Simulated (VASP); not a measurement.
Write the native input for VASP 6.6.1 that does the following.

- Task: single point
- Functional: PBEsol
- Potentials or basis: VASP PAW PBE potentials, release 64 (Sn_d)
- Cutoff: 520 eV
- k mesh: 12 × 12 × 4
- Occupations: fermi-dirac, width 0.1 eV
- Spin: no spin polarisation
- Dipole correction: no
- Further INCAR settings: ALGO = Normal; EDIFF = 1e-06; NBANDS = 36

The structure of Sn lies in POSCAR:

```
Sn
1.0
    3.3263952690      0.0000000000      0.0000000000
   -1.6631976345      2.8807428060      0.0000000000
    0.0000000000      0.0000000000     10.9978606590
Sn
4
Direct
    1.0000000000      1.0000000000      0.0000000000
    1.0000000000      1.0000000000      0.5000000000
    0.3333333333      0.6666666667      0.2500000000
    0.6666666667      0.3333333333      0.7500000000
```

This isn't the form of Sn at room conditions, which is tetragonal (white tin).

One way to write it, as run:

INCAR

```
  PREC = Accurate
  ENCUT = 520
  EDIFF = 1E-6
  ISMEAR = -1
  SIGMA = 0.1
  LREAL = False
  LASPH = True
  NELM = 100
  ALGO = Normal
  ISIF = 2
  LWAVE = False
  LCHARG = False
  GGA = PS
  NBANDS = 36
```

KPOINTS

```
Automatic mesh
0
Gamma
  12 12 4
```

Potentials or basis: VASP PAW PBE potentials, release 64 (Sn_d).

The run is started by

```bash
$ cat potpaw_PBE.64/Sn_d/POTCAR > POTCAR
$ mpirun -np 1 vasp_std > vasp.out
```

It gave:

- Pressure: 0.1 GPa
- Band gap on the k mesh: zero (bands 28 and 29 overlap by 8.74 eV)

Caveat: the PAW data sets were made with another functional, which shifts forces and pressure a little; spin-orbit coupling is left out, which moves the levels of the heavy elements.

It took 77 s on 1 thread of Intel(R) Xeon(R) 6975P-C (Granite Rapids), on a shared host, peak memory 0.32 GiB.
